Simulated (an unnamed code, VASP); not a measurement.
CaO in VASP and in the unnamed code

POSCAR

```
CaO
1.0
    0.0000000000      2.4035556960      2.4035556960
    2.4035556960      0.0000000000      2.4035556960
    2.4035556960      2.4035556960      0.0000000000
Ca O
1 1
Direct
    0.0000000000      0.0000000000      0.0000000000
    0.5000000000      0.5000000000      0.5000000000
```

Contents of INCAR.step1:

```
SYSTEM = CaO
PREC = Accurate
ENCUT = 520
EDIFF = 1E-5
ISMEAR = -1
SIGMA = 0.05
LREAL = .False.
LASPH = .True.
NELM = 100
ALGO = Normal
ISIF = 2
LWAVE = .True.
LCHARG = .False.
GGA = PE
NBANDS = 15
```

INCAR.step2

```
SYSTEM = CaO
PREC = Accurate
ENCUT = 520
EDIFF = 1E-6
ISMEAR = -1
SIGMA = 0.05
LREAL = .False.
LASPH = .True.
NELM = 100
ALGO = Normal
ISIF = 2
LWAVE = .False.
LCHARG = .False.
GGA = PE
LHFCALC = .True.
AEXX = 0.35
PRECFOCK = Normal
ISTART = 1
NBANDS = 15
```

Contents of KPOINTS:

```
Automatic mesh
0
Gamma
  6 6 6
  0 0 0
```

Contents of input.yaml:

```yaml
crystal:
  lattice:
    - [0.0, 2.403555696, 2.403555696]
    - [2.403555696, 0.0, 2.403555696]
    - [2.403555696, 2.403555696, 0.0]
  atoms:
    - { symbol: Ca, position: [0.0, 0.0, 0.0] }
    - { symbol: O, position: [0.5, 0.5, 0.5] }
hamiltonian:
  xc: { exchange: pbe, correlation: pbe, exx: { coeff: 0.35 } }
  pseudopotentials: { kind: paw }
kpoints:
  mp_grid: { grid: [6, 6, 6] }
scf:
  occupations: { method: fermi_dirac, width: 0.05 }
output:
  forces: true
  stress: true
  eigenvalues: true
```

Alike in both runs: task single point; functional PBE-based global hybrid with a share of 0.35 of exact exchange; k mesh 6 × 6 × 6; occupations fermi-dirac, width 0.05 eV; no spin polarisation.

|  | VASP | unnamed code |
| --- | --- | --- |
| version | VASP 6.6.1 | unnamed code |
| potentials or method | VASP PAW PBE potentials, release 64 (Ca_sv, O) | unnamed-code PAW |
| plane-wave cutoff (eV) | 520 | 420 |
| valence electrons in the cell | 16 | 16 |

The unnamed code gave:

```
gap on the k mesh at the Fermi level (eV) : 7.05
least direct gap on the mesh (eV)         : 7.50
pressure (GPa)                            : -1.6
```

Q: Estimate VASP's values.

A: gap on the k mesh at the Fermi level (eV): 7.05; least direct gap on the mesh (eV): 7.49; pressure (GPa): -1.0.

VASP's potentials were made for PBE, not for PBE-based global hybrid. The functional is the same, so the differences come from potentials, cutoffs and numerics.

Run times:

- unnamed code: 16 s of wall time on 1 thread of an Intel Xeon at 2.3 GHz, started by `dft run input.yaml --threads 1 --pin off --max-ram 3584MiB --backend cpu --events-out ev --progress --plain --runs-dir out`.

Each run was timed once on a shared host, so it is rough. A time includes anything else that the run computed. The unnamed code was a development build. These times show the scale of the cost.
